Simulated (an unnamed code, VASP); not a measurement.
**HWCl6 in VASP and in the unnamed code**

```
CELL_PARAMETERS angstrom
-3.13790 3.13790 4.51968
3.13790 -3.13790 4.51968
3.13790 3.13790 -4.51968
ATOMIC_POSITIONS crystal
H 0.50000 0.50000 0.00000
W 0.00000 0.00000 0.00000
Cl 0.94343 0.94343 0.39588
Cl 0.54754 0.54754 0.60412
Cl 0.05657 0.45246 0.00000
Cl 0.45246 0.05657 0.00000
Cl 0.50000 0.00000 0.50000
Cl 0.00000 0.50000 0.50000
```

Change from the starting cell: species swapped into the GaGePt6 type (I-42m, No. 121).

Alike in both runs: task relaxation of cell and atoms; functional PBE; k mesh 3 × 3 × 3; occupations gaussian, width 0.15 eV; no spin polarisation.

|  | VASP | unnamed code |
| --- | --- | --- |
| version | VASP 6.6.1 | unnamed code |
| potentials or method | VASP PAW PBE potentials, release 64 (H, W_sv, Cl), cutoff 600 eV | scalar-relativistic, plane waves, PAW |
| valence electrons in the cell | 57 | 57 |

|  | VASP | unnamed code | unnamed code less VASP |
| --- | --- | --- | --- |
| gap on the k mesh at the Fermi level, each at its own relaxed structure (eV) | none | none | - |
| relaxed volume (Å³/atom) | 25.92 | 24.81 | -1.104 |
| relaxed length of the cell vector where the two differ most in proportion (Å) | 6.605 | 6.486 | -0.1180 |

A gap of «none» marks a metal or a gap that the smearing closes.

The k mesh is coarse, so the values compare programs but aren't converged. Spin-orbit coupling is off throughout. Noted on VASP's run: the volume moved by over 15 %.

Time and hardware:

- unnamed code: 72 s of wall time on 1 thread of an Intel Xeon Platinum 8259CL (Skylake/Cascade Lake), started by `dft run input.yaml --threads 1 --pin off --max-ram 2560MiB --backend cpu --events-out ev --progress --plain --runs-dir out`.

Each time is that of a single run on a shared host, so it is rough. The unnamed code's time covers its whole relaxation, of 16 steps. The unnamed code was a development build.
